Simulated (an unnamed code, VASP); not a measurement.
## One calculation of NbP, two programs

INCAR

```
ALGO = Normal
EDIFF = 1E-7
EDIFFG = -0.04
ENCUT = 500
GGA = PE
GGA_COMPAT = False
IBRION = 2
ISIF = 3
ISMEAR = 0
LASPH = True
LCHARG = False
LREAL = False
LWAVE = False
NELM = 120
NELMIN = 4
NSW = 90
PREC = Accurate
SIGMA = 0.1
```

The input KPOINTS:

```
k-points
0
Gamma
  4 4 4
```

POSCAR

```
NbP
1.0
    4.1641325600      0.0000000000      0.0000000000
    0.0000000000      4.1641325600      0.0000000000
    0.0000000000      0.0000000000      5.8889727500
Nb P
2 2
Direct
    0.0000000000      0.5000000000      0.0000000000
    0.5000000000      0.0000000000      0.5000000000
    0.5000000000      0.5000000000      0.2500000000
    0.5000000000      0.5000000000      0.7500000000
```

Input for the unnamed code:

```yaml
crystal:
  lattice:
    - [4.16413256, 0.0, 0.0]
    - [0.0, 4.16413256, 0.0]
    - [0.0, 0.0, 5.88897275]
  atoms:
    - { symbol: Nb, position: [0.0, 0.5, 0.0] }
    - { symbol: Nb, position: [0.5, 0.0, 0.5] }
    - { symbol: P, position: [0.5, 0.5, 0.25] }
    - { symbol: P, position: [0.5, 0.5, 0.75] }
basis:
  ecutwfc: 420
kpoints:
  mp_grid: { grid: [4, 4, 4] }
hamiltonian:
  xc: pbe
scf:
  occupations: { method: gaussian, width: 0.1 }
  lower_state_search: "off"
output:
  forces: true
  stress: true
  eigenvalues: true
relax:
  adjacent_minimum: "off"
  f_tol: 0.04
  max_steps: 70
  cell: { stress_tol: 0.4 }
```

Change from the starting cell: ordered vacancies on the anion sites of fluorite (P4_2/mmc, No. 131).

Alike in both runs: task relaxation of cell and atoms; functional PBE; k mesh 4 × 4 × 4; occupations gaussian, width 0.1 eV; no spin polarisation.

```csv
,VASP,unnamed code
version,VASP 6.6.1,unnamed code
potentials or method,"VASP PAW PBE potentials, release 64 (Nb_sv, P), cutoff 500 eV","scalar-relativistic, plane waves, PAW"
valence electrons in the cell,36,36
```

|  | VASP | unnamed code | unnamed code less VASP |
| --- | --- | --- | --- |
| gap on the k mesh at the Fermi level, each at its own relaxed structure (eV) | none | none | - |
| relaxed volume (Å³/atom) | 21.57 | 21.67 | +0.092 |
| relaxed cell length with the largest relative difference (Å) | 4.729 | 4.746 | +0.0171 |

A gap of «none» marks a metal or a gap that the smearing closes.

The k mesh is coarse, so the values compare programs but aren't converged. Noted on VASP's run: the volume moved by over 15 %.

Cost of the runs:

- unnamed code: 16 s of wall time on 1 thread of an Arm Neoverse V1, started by `dft run input.yaml --threads 1 --pin off --max-ram 2048MiB --backend cpu --events-out ev --progress --plain --runs-dir out`.

Each run was timed once on a host shared with other jobs, which can slow it. The unnamed code's time covers its whole relaxation, of 6 steps. The unnamed code was a development build.
